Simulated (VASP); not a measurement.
A run of VASP 6.6.1 is set up as follows.

File INCAR:

```
SYSTEM = C
PREC = Accurate ; ENCUT = 600
EDIFF = 1E-7 ; ISMEAR = 0
SIGMA = 0.1 ; LREAL = .FALSE.
LASPH = .TRUE. ; NELM = 120
ALGO = Normal ; ISIF = 3
LWAVE = .FALSE. ; LCHARG = .FALSE.
GGA = PE ; IBRION = 2
NSW = 90 ; EDIFFG = -0.04
GGA_COMPAT = .FALSE. ; NELMIN = 4
```

File KPOINTS:

```
Automatic mesh
0
G
  8 8 8
  0 0 0
```

The input POSCAR:

```
C
1.0
   -1.5200000000      1.5200000000      1.5200000000
    1.5200000000     -1.5200000000      1.5200000000
    1.5200000000      1.5200000000     -1.5200000000
C
3
Direct
    0.5000000000      0.0000000000      0.5000000000
    0.5000000000      0.5000000000      0.0000000000
    0.0000000000      0.5000000000      0.5000000000
```

Potentials or basis: VASP PAW PBE potentials, release 64 (C).

The run is started by

```bash
$ cat potpaw_PBE.64/C/POTCAR > POTCAR
$ mpirun -np 1 vasp_std > vasp.out
```

Task: Estimate the relaxed cell.

Result: a = 2.876 Å, b = 2.876 Å, c = 2.876 Å, α = 109.47°, β = 109.47°, γ = 109.47°.

Task: Estimate the space group after relaxing (to 0.1 Å).

Result: Im-3m (No. 229).

Task: What does it give for the relaxed volume?

Result: 6.10 Å³/atom.

The path:
```csv
step,energy change (eV),largest force (eV/Å),pressure (GPa),volume (Å³)
1,0.0000,0.0000,129.24,14.05
2,-0.6495,0.0000,-36.92,23.21
3,-1.3661,0.0000,-1.41,18.41
4,-1.3666,0.0000,-0.16,18.31
```

Caveat: the k points lie up to 0.33 Å⁻¹ apart in the final cell, too coarse for converged energies and pressures of a metal; the volume moved by over 15 % at a fixed basis, so the end points are rough.

Run time: the PBE cell relaxation behind this (3 atoms in its input) took 25 s of wall time on one MPI rank of Intel Xeon 8259CL. The host was shared, so the time is rough.
